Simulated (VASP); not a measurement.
# BaTiO3 in VASP: settings compared

The runs below take BaTiO3 through single point, with RPBE+D3(BJ), PBEsol, PBEsol+U.

All numbers are computed with VASP 6.6.1; they aren't measurements. Logs are shortened: lines on timing, memory, paths and dates and some standing lists are left out, and cuts for length are marked.

## 1. The cell of the first run

The typed cell holds 10 atoms: a = 3.860 Å, b = 3.860 Å, c = 7.719 Å, α = 90.00°, β = 90.00°, γ = 90.00°.

## 2. Single point, RPBE+D3(BJ)

INCAR

```
PREC = Accurate
ENCUT = 520
EDIFF = 1E-6
ISMEAR = -1
SIGMA = 0.05
LREAL = F
LASPH = T
NELM = 80
ALGO = Normal
ISIF = 2
LWAVE = F
LCHARG = F
GGA = RP
IVDW = 12
NBANDS = 51
KPAR = 2
```

KPOINTS

```
Automatic mesh
0
Gamma
  7 7 4
```

POSCAR

```
BaTiO3
1.0
    3.8597344392     -0.0000002512      0.0000084090
   -0.0000002512      3.8597240362      0.0000080631
    0.0000168181      0.0000161261      7.7194037411
Ba Ti O
2 2 6
Direct
    0.4999927758      0.4999927009      0.2500016209
    0.5000000738      0.4999999852      0.7499986820
   -0.0000044179      0.9999984129     -0.0000000225
    1.0000088038      1.0000233211      0.4999983018
    0.5000018385      0.9999870633      1.0000021905
    0.5000000484      0.9999572813      0.4999956618
    1.0000106209      0.5000025754      0.9999984962
    1.0000035730      0.4999939821      0.5000035291
    0.9999925339      0.0000225707      0.2500020191
   -0.0000058501      0.0000221170      0.7499995109
```

Potentials or basis: VASP PAW PBE potentials, release 64 (Ba_sv, Ti_sv, O).

Run with:

```console
$ cat potpaw_PBE.64/Ba_sv/POTCAR potpaw_PBE.64/Ti_sv/POTCAR potpaw_PBE.64/O/POTCAR > POTCAR
$ mpirun -np 2 vasp_std > vasp.out
```

OUTCAR:

```text
PREC = Accurate
   ENCUT = 520
   EDIFF = 1E-6
   ISMEAR = -1
   LREAL = F
   LASPH = T
   NELM = 80
   ISIF = 2
   GGA = RP
   IVDW = 12
 IVDW          = 12

 ion  position               nearest neighbor table
   1  0.500  0.500  0.250-   6 2.73   9 2.73   9 2.73   5 2.73   7 2.73   8 2.73   5 2.73   8 2.73
                             6 2.73   7 2.73   9 2.73   9 2.73   4 3.34   4 3.34   3 3.34   3 3.34
   2  0.500  0.500  0.750-   6 2.73  10 2.73  10 2.73   7 2.73   8 2.73   8 2.73   5 2.73   7 2.73
                             5 2.73  10 2.73  10 2.73   6 2.73   4 3.34   4 3.34   3 3.34   3 3.34
   3  1.000  1.000  1.000-   5 1.93   7 1.93  10 1.93   9 1.93   7 1.93   5 1.93   1 3.34   2 3.34
                             1 3.34   2 3.34   2 3.34   2 3.34   1 3.34   1 3.34
   4  0.000  0.000  0.500-   8 1.93   9 1.93   6 1.93  10 1.93   6 1.93   8 1.93   1 3.34   2 3.34
                             1 3.34   2 3.34   1 3.34   2 3.34   2 3.34   1 3.34
   5  0.500  1.000  0.000-   3 1.93   3 1.93   1 2.73   2 2.73   1 2.73   2 2.73
   6  0.500  1.000  0.500-   4 1.93   4 1.93   1 2.73   2 2.73   1 2.73   2 2.73
   7  0.000  0.500  1.000-   3 1.93   3 1.93   2 2.73   1 2.73   2 2.73   1 2.73
   8  0.000  0.500  0.500-   4 1.93   4 1.93   2 2.73   1 2.73   2 2.73   1 2.73
   9  1.000  0.000  0.250-   4 1.93   3 1.93   1 2.73   1 2.73   1 2.73   1 2.73
  10  1.000  0.000  0.750-   3 1.93   4 1.93   2 2.73   2 2.73   2 2.73   2 2.73

  LATTYP: Found a simple tetragonal cell.
 ALAT       =     3.8597344392
 C/A-ratio  =     1.9999831239

  Lattice vectors:

 A1 = (   3.8597344392,  -0.0000002512,   0.0000084090)
 A2 = (  -0.0000002512,   3.8597240362,   0.0000080631)
 A3 = (   0.0000168181,   0.0000161261,   7.7194037411)

Analysis of symmetry for initial positions (statically):
=====================================================================
 Subroutine PRICEL returns:
 Original cell was already a primitive cell.

 Routine SETGRP: Setting up the symmetry group for a
 simple tetragonal supercell.

 Subroutine GETGRP returns: Found  1 space group operations
 (whereof  1 operations were pure point group operations)
 out of a pool of 16 trial point group operations.

The static configuration has the point symmetry C_1 .

Analysis of symmetry for dynamics (positions and initial velocities):
=====================================================================
 Subroutine PRICEL returns:
 Original cell was already a primitive cell.

 Routine SETGRP: Setting up the symmetry group for a
 simple tetragonal supercell.

 Subroutine GETGRP returns: Found  1 space group operations
 (whereof  1 operations were pure point group operations)
 out of a pool of 16 trial point group operations.

The dynamic configuration has the point symmetry C_1 .

 Subroutine INISYM returns: Found  1 space group operations
 (whereof  1 operations are pure point group operations),
 and found     1 'primitive' translations

----------------------------------------------------------------------------------------

                                     Primitive cell

  volume of cell :     114.9999

  direct lattice vectors                    reciprocal lattice vectors
     3.859734439 -0.000000251  0.000008409     0.259085182  0.000000017 -0.000000564
    -0.000000251  3.859724036  0.000008063     0.000000017  0.259085880 -0.000000541
     0.000016818  0.000016126  7.719403741    -0.000000282 -0.000000271  0.129543684

  length of vectors
     3.859734439  3.859724036  7.719403741     0.259085182  0.259085880  0.129543684

  position of ions in fractional coordinates (direct lattice)
     0.499992776  0.499992701  0.250001621
     0.500000074  0.499999985  0.749998682
     0.999995582  0.999998413  0.999999978
     0.000008804  0.000023321  0.499998302
     0.500001838  0.999987063  0.000002190
     0.500000048  0.999957281  0.499995662
     0.000010621  0.500002575  0.999998496
     0.000003573  0.499993982  0.500003529
     0.999992534  0.000022571  0.250002019
     0.999994150  0.000022117  0.749999511

  ion indices of the primitive-cell ions
   primitive index   ion index
                 1           1
                 2           2
                 3           3
                 4           4
                 5           5
                 6           6
                 7           7
                 8           8
                 9           9
                10          10

----------------------------------------------------------------------------------------

 KPOINTS: Automatic mesh

Automatic generation of k-mesh.
 Grid dimensions read from file:
 generate k-points for:    7    7    4

 Generating k-lattice:

  Cartesian coordinates                     Fractional coordinates (reciprocal lattice)
     0.037012169  0.000000002 -0.000000081     0.142857143 -0.000000000  0.000000000
     0.000000002  0.037012269 -0.000000077    -0.000000000  0.142857143 -0.000000000
    -0.000000071 -0.000000068  0.032385921     0.000000000  0.000000000  0.250000000

  Length of vectors
     0.037012169  0.037012269  0.032385921

  Shift w.r.t. Gamma in fractional coordinates (k-lattice)
     0.000000000  0.000000000  0.000000000

 Subroutine IBZKPT returns following result:
 ===========================================

 Found     99 irreducible k-points:

 Following reciprocal coordinates:
            Coordinates               Weight
  0.000000  0.000000  0.000000      1.000000
  0.142857 -0.000000 -0.000000      2.000000
  0.000000  0.142857 -0.000000      2.000000
  0.285714 -0.000000 -0.000000      2.000000
 -0.000000  0.285714 -0.000000      2.000000
  0.428571 -0.000000  0.000000      2.000000
[... 16 lines left out ...]
  0.285714  0.428571 -0.000000      2.000000
  0.428571  0.428571  0.000000      2.000000
 [... further k-points ...]
   k-points           NKPTS =     99   k-points in BZ     NKDIM =     99   number of bands    NBANDS=     51
   number of dos      NEDOS =    301   number of ions     NIONS =     10
   total plane-waves  NPLWV =  54000
   dimension x,y,z NGX =    30 NGY =   30 NGZ =   60
   dimension x,y,z NGXF=    60 NGYF=   60 NGZF=  120
   ions per type =               2   2   6
   NGX,Y,Z   is equivalent  to a cutoff of  12.92, 12.92, 12.92 a.u.
   NGXF,Y,Z  is equivalent  to a cutoff of  25.84, 25.84, 25.84 a.u.
 SYSTEM =  unknown system
   PREC   = accura    normal or accurate (medium, high low for compatibility)
   ISTART =      0    job   : 0-new  1-cont  2-samecut
   ICHARG =      2    charge: 1-file 2-atom 10-const
   ISPIN  =      1    spin polarized calculation?
   LNONCOLLINEAR =      F non collinear calculations
   LSORBIT =      F    spin-orbit coupling
   LASPH  =      T    aspherical Exc in radial PAW
   ENCUT  =  520.0 eV  38.22 Ry    6.18 a.u.   7.18  7.18 14.35*2*pi/ulx,y,z
   NELM   =     80;   NELMIN=  2; NELMDL= -5     # of ELM steps
   EDIFF  = 0.1E-05   stopping-criterion for ELM
   LREAL  =      F    real-space projection
   EDIFFG = 0.1E-04   stopping-criterion for IOM
   NSW    =      0    number of steps for IOM
   IBRION =     -1    ionic relax: 0-MD 1-quasi-New 2-CG
   NFREE  =      0    steps in history (QN), initial steepest desc. (CG)
   ISIF   =      2    stress and relaxation
   ISYM   =      2    0-nonsym 1-usesym 2-fastsym
   POTIM  = 0.5000    time-step for ionic-motion
   TEBEG  =    0.0;   TEEND  =   0.0 temperature during run
   PSTRESS=    0.0 pullay stress
   NELECT =      80.0000    total number of electrons
   NUPDOWN=      -1.0000    fix difference up-down
   EMIN   =  10.00;   EMAX   =-10.00  energy-range for DOS
   EFERMI =   0.00;   METHOD = LEGACY
   ISMEAR =    -1;   SIGMA  =   0.05  broadening in eV -4-tet -1-fermi 0-gaus
   EFERMI_NEDOS =   21; number of points for ismear=-14 and -15
   IALGO  =     38    algorithm
   IMIX   =      4    mixing-type and parameters
     AMIX     =   0.40;   BMIX     =  1.00
     AMIX_MAG =   1.60;   BMIX_MAG =  1.00
  volume/ion in A,a.u.               =      11.50        77.61
  Fermi-wavevector in a.u.,A,eV,Ry     =   1.450571  2.741182 28.628787  2.104156
  Thomas-Fermi vector in A             =   2.568168
   LORBIT       =      0    0 simple, 1 ext, 2 COOP (PROOUT), +10 PAW based schemes
   GGA     = RP    functional components
   LHFCALC =     F    Hartree Fock is set to
   AEXX    =    0.0000 exact exchange contribution
   IVDW    =    12    specifies the selected vdW correction
   LEPSILON=     F    determine dielectric tensor
   LRPA    =     F    only Hartree local field effects (RPA)
 non-spin polarized calculation
  energy-cutoff  :      520.00
  volume of cell :      115.00
 maximum number of plane-waves:      3120
 NGX is ok and might be reduce to    30

 number of electron      80.0000056 magnetization

 Free energy of the ion-electron system (eV)
  ---------------------------------------------------
  ext. energy  EPLUGINS =         0.00000000
  ---------------------------------------------------
  free energy    TOTEN  =       -74.05276808 eV

  energy without entropy =      -74.05276807  energy(sigma->0) =      -74.05276807

 E-fermi :   5.8531     XC(G=0): -11.6597

 val. band max:        4.8308669723   @ k =   0.0000   0.0000   0.0000
 cond. band min:       6.8480720308   @ k =   0.0000   0.0000   0.0000
 fundamental gap:      2.0172050585
 Fermi energy:         5.8531327941

 k-point     1 :       0.0000    0.0000    0.0000
  band No.  band energies     occupation
      1     -51.4580      2.00000
      2     -51.4561      2.00000
      3     -27.7551      2.00000
      4     -27.6641      2.00000
      5     -27.6641      2.00000
      6     -27.6641      2.00000
[... 43 lines left out ...]
     50      10.1363      0.00000
     51      10.1364      0.00000
[... 1240 lines left out ...]
     50      12.4090      0.00000
     51      13.4324      0.00000

 [... further k-points ...]

------------------------ aborting loop because EDIFF is reached ----------------------------------------

 Edisp (eV)  -18.29964

 E6    (eV) :    -5.4337

 E8    (eV) :   -12.8660

  FORCE on cell =-STRESS in cart. coord.  units (eV):
  Direction    XX          YY          ZZ          XY          YZ          ZX
  --------------------------------------------------------------------------------------
  -------------------------------------------------------------------------------------
  Total       1.90319     1.90382     1.90416     0.00001    -0.00049    -0.00052
  in kB      26.51525    26.52402    26.52877     0.00012    -0.00686    -0.00724
  external pressure =       26.52 kB  Pullay stress =        0.00 kB

 VOLUME and BASIS-vectors are now :
 -----------------------------------------------------------------------------
  energy-cutoff  :      520.00
  volume of cell :      115.00
      direct lattice vectors                 reciprocal lattice vectors
     3.859734439 -0.000000251  0.000008409     0.259085182  0.000000017 -0.000000564
    -0.000000251  3.859724036  0.000008063     0.000000017  0.259085880 -0.000000541
     0.000016818  0.000016126  7.719403741    -0.000000282 -0.000000271  0.129543684

 POSITION                                       TOTAL-FORCE (eV/Angst)
 -----------------------------------------------------------------------------------
      1.92984      1.92984      1.92987         0.000361      0.000475     -0.000180
      1.92988      1.92987      5.78955         0.000058      0.000152      0.000099
      3.85973      3.85973      7.71942         0.000027     -0.000033     -0.000157
      0.00004      0.00010      3.85969        -0.000240     -0.000537      0.000259
      1.92987      3.85967      0.00003        -0.000063      0.000238     -0.000076
      1.92988      3.85957      3.85968        -0.000027      0.000850      0.000253
      0.00006      1.92989      7.71940        -0.000248      0.000021      0.000180
      0.00002      1.92985      3.85973        -0.000122      0.000027     -0.000191
      3.85971      0.00009      1.92987         0.000118     -0.000638     -0.000342
      3.85972      0.00010      5.78956         0.000137     -0.000555      0.000155
 -----------------------------------------------------------------------------------
    total drift:                                0.000017      0.000000     -0.000007

  FREE ENERGIE OF THE ION-ELECTRON SYSTEM (eV)
  ---------------------------------------------------
  free  energy   TOTEN  =       -92.3524111439 eV

  energy  without entropy=      -92.3524111435  energy(sigma->0) =      -92.35241114
```

Run time: 3.1 min. Hardware: 2 MPI ranks of Intel Xeon 6975P-C (Granite Rapids), shared host; peak memory 0.55 GiB.

What came out:

* Free energy: -92.3524 eV
* Pressure: 2.7 GPa
* Band gap on the k mesh: 2.02 eV
* Dispersion energy per atom: -1.830 eV

Levels at points of the mesh, in eV from the valence-band top:
| k point | band 37 | band 38 | band 39 | band 40 | band 41 | band 42 | band 43 | band 44 |
| --- | --- | --- | --- | --- | --- | --- | --- | --- |
| (0.00, 0.00, 0.00) | -0.66 | 0.00 | 0.00 | 0.00 | 2.02 | 2.02 | 2.02 | 2.23 |
| (0.00, 0.00, 0.50) | -0.38 | -0.38 | -0.38 | -0.38 | 2.12 | 2.12 | 3.16 | 3.16 |

Caveat: the dispersion term is far too large for a dense solid, which distorts pressure and volume; the PAW data sets were made with another functional, which shifts forces and pressure a little; spin-orbit coupling is left out, which moves the levels of the heavy elements.

## 3. Single point, PBEsol

This run uses another cell than the first one, of 12.70 Å³/atom.

INCAR

```
PREC = Accurate
ENCUT = 520
EDIFF = 1E-6
ISMEAR = -1
SIGMA = 0.05
LREAL = F
LASPH = T
NELM = 100
ALGO = Normal
ISIF = 2
LWAVE = F
LCHARG = T
GGA = PS
LELF = T
LVHAR = T
NBANDS = 51
```

KPOINTS

```
Automatic mesh
0
Gamma
  6 6 3
```

POSCAR

```
BaTiO3
1.0
    3.9893189077     -0.0048019716      0.0048155848
   -0.0048019716      3.9900481867     -0.0048090067
    0.0096311697     -0.0096180133      7.9775684113
Ba Ti O
2 2 6
Direct
    0.5062656548      0.4936947681      0.2531191137
    0.5062718393      0.4936891983      0.7531205384
    0.0174488684      0.9824470534      0.0086908369
    1.0174502727      0.9824479074      0.5086897404
    0.4878397191      1.0057943671      0.9971120209
    0.4878434796      1.0058109348      0.4971140548
    0.9942352754      0.5122282679      0.9971232866
    0.9942419303      0.5122493398      0.4971264108
    0.9942006436      0.0058173918      0.2439510150
   -0.0057976830      0.0058207815      0.7439529725
```

Potentials or basis: VASP PAW PBE potentials, release 64 (Ba_sv, Ti_sv, O).

Run with:

```console
$ cat potpaw_PBE.64/Ba_sv/POTCAR potpaw_PBE.64/Ti_sv/POTCAR potpaw_PBE.64/O/POTCAR > POTCAR
$ mpirun -np 1 vasp_std > vasp.out
```

OUTCAR:

```text
PREC = Accurate
   ENCUT = 520
   EDIFF = 1E-6
   ISMEAR = -1
   LREAL = F
   LASPH = T
   NELM = 100
   ISIF = 2
   GGA = PS

 ion  position               nearest neighbor table
   1  0.506  0.494  0.253-   9 2.76   6 2.76   8 2.76   7 2.82   5 2.82   8 2.82   9 2.82   6 2.82
                             9 2.82   7 2.89   5 2.89   9 2.89   3 3.39   4 3.43   3 3.43   3 3.43
   2  0.506  0.494  0.753-  10 2.76   5 2.76   7 2.76   8 2.82   6 2.82   7 2.82  10 2.82   5 2.82
                            10 2.82   8 2.89   6 2.89  10 2.89   4 3.39   3 3.43   4 3.43   4 3.43
   3  0.017  0.982  0.009-   7 1.88   5 1.88   9 1.88  10 2.12   5 2.12   7 2.12   1 3.39   2 3.43
                             1 3.43   1 3.43   2 3.48   2 3.48   1 3.48   2 3.54
   4  0.017  0.982  0.509-   8 1.88   6 1.88  10 1.88   9 2.12   6 2.12   8 2.12   2 3.39   1 3.43
                             2 3.43   2 3.43   1 3.48   1 3.48   2 3.48   1 3.54
   5  0.488  0.006  0.997-   3 1.88   3 2.12   2 2.76   1 2.82   2 2.82   1 2.89
   6  0.488  0.006  0.497-   4 1.88   4 2.12   1 2.76   2 2.82   1 2.82   2 2.89
   7  0.994  0.512  0.997-   3 1.88   3 2.12   2 2.76   1 2.82   2 2.82   1 2.89
   8  0.994  0.512  0.497-   4 1.88   4 2.12   1 2.76   2 2.82   1 2.82   2 2.89
   9  0.994  0.006  0.244-   3 1.88   4 2.12   1 2.76   1 2.82   1 2.82   1 2.89
[... 1509 lines left out ...]
 [... further k-points ...]

------------------------ aborting loop because EDIFF is reached ----------------------------------------

  FORCE on cell =-STRESS in cart. coord.  units (eV):
  Direction    XX          YY          ZZ          XY          YZ          ZX
  --------------------------------------------------------------------------------------
  -------------------------------------------------------------------------------------
  Total        1.5436151      1.5349766      1.5507642      0.0127479      0.0142213     -0.0162349
  in kB       19.4761920     19.3671989     19.5663945      0.1608441      0.1794342     -0.2048396
  external PRESSURE =      19.4699284 kB  Pullay stress =       0.0000000 kB

 VOLUME and BASIS-vectors are now :
 -----------------------------------------------------------------------------
  energy-cutoff  :      520.00
  volume of cell :      126.98
      direct lattice vectors                 reciprocal lattice vectors
     3.989318908 -0.004801972  0.004815585     0.250670083  0.000301314 -0.000302266
    -0.004801972  3.990048187 -0.004809007     0.000301314  0.250624266  0.000301797
     0.009631170 -0.009618013  7.977568411    -0.000151133  0.000150898  0.125351843

 POSITION                                       TOTAL-FORCE (eV/Angst)
 -----------------------------------------------------------------------------------
      2.01972      1.96500      2.01934        -0.021709      0.021699     -0.021738
      2.02456      1.96017      6.00813        -0.021886      0.021820     -0.021764
      0.06498      3.91984      0.06469        -0.038201      0.038162     -0.038818
      0.06980      3.91504      4.05347        -0.038335      0.038326     -0.038194
      1.95572      0.01119      7.95685         0.040681     -0.009685      0.010042
      1.95092      0.01606      3.96808         0.040612     -0.009750      0.009746
      3.97347      2.02945      7.95694         0.009833     -0.040217      0.010112
      3.96868      2.03434      3.96818         0.009705     -0.040990      0.009727
      3.96851      0.01609      1.95090         0.009654     -0.009641      0.040710
      3.97333      0.01130      5.93970         0.009645     -0.009723      0.040177
 -----------------------------------------------------------------------------------
    total drift:                                0.000277     -0.000386      0.000336

  FREE ENERGIE OF THE ION-ELECTRON SYSTEM (eV)
  ---------------------------------------------------
  free  energy   TOTEN  =       -84.0071045729 eV

  energy  without entropy=      -84.0071045728  energy(sigma->0) =      -84.00710457
```

It took 5.2 min on 1 thread of Intel Xeon Platinum 8488C (Sapphire Rapids), shared host; peak memory 0.42 GiB.

Results:

- Free energy: -84.0071 eV
- Pressure: 1.9 GPa
- Largest force: 0.067 eV/Å
- Band gap on the k mesh: 2.27 eV

Forces on the atoms (eV/Å):
```
Ba  -0.022  0.022 -0.022
Ba  -0.022  0.022 -0.022
Ti  -0.038  0.038 -0.039
Ti  -0.038  0.038 -0.038
O    0.041 -0.010  0.010
O    0.041 -0.010  0.010
O    0.010 -0.040  0.010
O    0.010 -0.041  0.010
O    0.010 -0.010  0.041
O    0.010 -0.010  0.040
```

Levels at points of the mesh, in eV from the valence-band top:
```
           k point  band 36  band 37  band 38  band 39  band 40  band 41  band 42  band 43  band 44  band 45
(0.00, 0.00, 0.00)    -0.95    -0.82    -0.49    -0.36    -0.36     2.27     2.27     2.42     2.46     3.78
(0.50, 0.00, 0.00)    -0.94    -0.89    -0.85    -0.82    -0.09     2.46     3.78     3.85     3.86     3.87
(0.00, 0.50, 0.00)    -0.94    -0.89    -0.85    -0.82    -0.10     2.45     3.78     3.85     3.86     3.87
(0.50, 0.50, 0.00)    -0.85    -0.10    -0.02    -0.02     0.00     3.85     3.86     4.20     4.36     4.49
```

Caveat: the PAW data sets were made with another functional, which shifts forces and pressure a little; spin-orbit coupling is left out, which moves the levels of the heavy elements.

(Continued in part 2 of 2.)
